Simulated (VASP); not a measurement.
The system is SrIrO3.

```
Sr Ir O
1.0
     3.90986    0.00000    0.00000
     0.00000    3.90986    0.00000
     0.00000    0.00000    3.90986
Sr Ir O
1 1 3
Direct
  0.00000 0.00000 0.00000
  0.50000 0.50000 0.50000
  0.50000 0.50000 0.00000
  0.50000 0.00000 0.50000
  0.00000 0.50000 0.50000
```

Base run:

```yaml
Program: VASP 6.6.1
Functional: LDA
Potentials_or_basis: VASP PAW LDA potentials, release 64 (Sr_sv, Ir, O)
Cutoff: 600 eV
k_mesh: 7 × 7 × 7
Occupations: fermi-dirac, width 0.15 eV
Spin: no spin polarisation
```

Its results: band gap on the k mesh zero (an odd number of electrons rules out a gap without spin polarisation); pressure 2.2 GPa.

Q: The run is repeated on the same cell with these changes: k mesh from 7 × 7 × 7 to 5 × 5 × 5. What comes out?

A: Band gap on the k mesh zero (an odd number of electrons rules out a gap without spin polarisation); pressure 2.6 GPa.

Caveats: spin-orbit coupling is left out, which moves the levels of the heavy elements; an odd number of electrons without spin polarisation forces a metal; a magnetic or distorted state may lie lower.

Time and hardware: of two timed runs behind this (LDA single point; inputs of 5 atoms), the shorter took 10 s of wall time and the longer 22 s, on one MPI rank of Intel Xeon (Emerald Rapids) or Intel Xeon 8481C. Launch command: `mpirun -np 1 vasp_std > vasp.out`. The hosts were shared, so the times are rough.
